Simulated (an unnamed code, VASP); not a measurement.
## Two plane-wave programs on ZrSnSe3

Contents of INCAR:

```
SYSTEM = ZrSnSe3
PREC = Accurate
ENCUT = 600
EDIFF = 1E-7
ISMEAR = 0
SIGMA = 0.1
LREAL = .FALSE.
LASPH = .TRUE.
NELM = 80
ALGO = Normal
ISIF = 3
LWAVE = .FALSE.
LCHARG = .FALSE.
GGA = PE
IBRION = 2
NSW = 90
EDIFFG = -0.04
```

File KPOINTS:

```
regular mesh
0
G
  4 4 4
  0 0 0
```

The input POSCAR:

```
ZrSnSe3
1.0
    4.9234700900      0.0000000000      0.0000000000
    0.0000000000      4.9234700900      0.0000000000
    0.0000000000      0.0000000000      4.9162457900
Zr Sn Se
1 1 3
Direct
    0.5000000000      0.5000000000      0.4850699900
    0.0000000000      0.0000000000      0.9967579800
    0.5000000000      0.0000000000      0.4853650000
    0.5000000000      0.5000000000      0.9850419800
    0.0000000000      0.5000000000      0.4853650000
```

Input for the unnamed code:

```yaml
crystal:
  lattice:
    - [4.92347009, 0.0, 0.0]
    - [0.0, 4.92347009, 0.0]
    - [0.0, 0.0, 4.91624579]
  atoms:
    - { symbol: Zr, position: [0.5, 0.5, 0.48506999] }
    - { symbol: Sn, position: [0.0, 0.0, 0.99675798] }
    - { symbol: Se, position: [0.5, 0.0, 0.485365] }
    - { symbol: Se, position: [0.5, 0.5, 0.98504198] }
    - { symbol: Se, position: [0.0, 0.5, 0.485365] }
basis:
  ecutwfc: 420
kpoints:
  mp_grid: { grid: [4, 4, 4] }
hamiltonian:
  xc: pbe
scf:
  occupations: { method: gaussian, width: 0.1 }
  lower_state_search: "off"
output:
  forces: true
  stress: true
  eigenvalues: true
relax:
  adjacent_minimum: "off"
  f_tol: 0.04
  max_steps: 70
  cell: { stress_tol: 0.4 }
```

Change from the starting cell: species swapped into the KCrCl3 type (P4mm, No. 99).

Alike in both runs: task relaxation of cell and atoms; functional PBE; k mesh 4 × 4 × 4; occupations gaussian, width 0.1 eV; no spin polarisation.

|  | VASP | unnamed code |
| --- | --- | --- |
| version | VASP 6.6.1 | unnamed code |
| potentials or method | VASP PAW PBE potentials, release 64 (Zr_sv, Sn_d, Se), cutoff 600 eV | scalar-relativistic, plane waves, PAW |
| valence electrons in the cell | 44 | 74 |

```csv
,VASP,unnamed code,unnamed code less VASP
"gap on the k mesh at the Fermi level, each at its own relaxed structure (eV)",0.91,0.91,-0.002
relaxed volume (Å³/atom),31.25,31.36,+0.101
relaxed length of the cell vector where the two differ most in proportion (Å),6.054,6.128,+0.0739
```

VASP's potentials hold 44 valence electrons a cell and the unnamed code's 74, so a difference there can come from the potentials and not from the codes.

Noted on VASP's run: the volume moved by over 15 %.

How long it took:

- unnamed code: 277 s of wall time on 1 thread of an AMD EPYC 7R43 (Zen 3), started by `dft run input.yaml --threads 1 --pin off --max-ram 2560MiB --backend cpu --events-out ev --progress --plain --runs-dir out`.

Each time is that of a single run on a host shared with other jobs, which can slow it. The unnamed code's time covers its whole relaxation, of 21 steps. The unnamed code was a development build.
